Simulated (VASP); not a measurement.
Runs of VASP 6.6.1 on ZnS. The structure is that of space group F-43m (No. 216), or close to it. The cells are those of the table. 

| cell | smearing | gap on the mesh (eV) | pressure (GPa) |
| --- | --- | --- | --- |
| a = 3.730 Å, angles 60.0°, 2 atoms | gaussian 0.02 eV | (a) | 8.3 |
| a = 3.810 Å, angles 60.0°, 2 atoms | gaussian 0.02 eV | 2.15 | 2.4 |
| a = 3.961 Å, angles 60.0°, 2 atoms | gaussian 0.02 eV | 1.66 | (b) |
| a = 3.823 Å, angles 60.0°, 2 atoms | gaussian 0.01 eV | 2.11 | 1.6 |
| a = 3.770 Å, angles 60.0°, 2 atoms | gaussian 0.02 eV | 2.29 | 5.1 |

Alike in all rows: task single point; level PBE; potentials or basis VASP PAW PBE potentials, release 64 (Zn, S); no spin polarisation; k mesh 10 × 10 × 10; cutoff (eV) 500.

Question: Estimate the missing entries.

Answer: (a) 2.44; (b) -4.8.

Caveats: the cell stands under pressure (at least some runs); the cell stands under tension (at least some runs).

Run times: 5 timed runs behind this (PBE single point; inputs of 2 atoms) needed 20 to 59 s of wall time each (median 23 s), on one MPI rank of Intel Xeon 8481C. Launch command: `mpirun -np 1 vasp_std > vasp.out`. The hosts were shared with other jobs, which can slow a run.
